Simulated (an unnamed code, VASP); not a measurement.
## SnO2: VASP beside the unnamed code

```xyz
3
Lattice="1.6436 0.9489 4.8793 -1.6436 0.9489 4.8793 0.0000 -1.8979 4.8793" Properties=species:S:1:pos:R:3 pbc="T T T"
Sn    0.0000    0.0000    7.3190
O     0.0000    0.0000    3.4717
O     0.0000    0.0000   11.1662
```

Alike in both runs: task single point; functional r2SCAN; k mesh 8 × 8 × 8; no spin polarisation.

|  | VASP | unnamed code |
| --- | --- | --- |
| version | VASP 6.6.1 | unnamed code |
| potentials or method | VASP PAW PBE potentials, release 64 (Sn_d, O), cutoff 520 eV | plane waves, PAW |
| occupations | gaussian, width 0.01 eV | fixed |
| valence electrons in the cell | 26 | 26 |

```csv
,VASP,unnamed code,unnamed code less VASP
pressure (GPa),-12.3,-13.0,-0.77
"traceless stress, the component that is largest in VASP (GPa)",3.08,3.57,+0.491
```

VASP's potentials were made for PBE, not for r2SCAN.

Run times:

|  | VASP | unnamed code |
| --- | --- | --- |
| wall time | not given | 5.4 s |
| run on | 1 core | 1 thread |
| processor | Intel Xeon Platinum 8559C (Emerald Rapids) | Intel Xeon at 2.3 GHz |
| launch command | `mpirun -np 1 vasp_std > vasp.out` | not recorded |

Each time is that of a single run on a shared host, so it is rough. A run may also have computed things that aren't shown. The unnamed code was a development build.
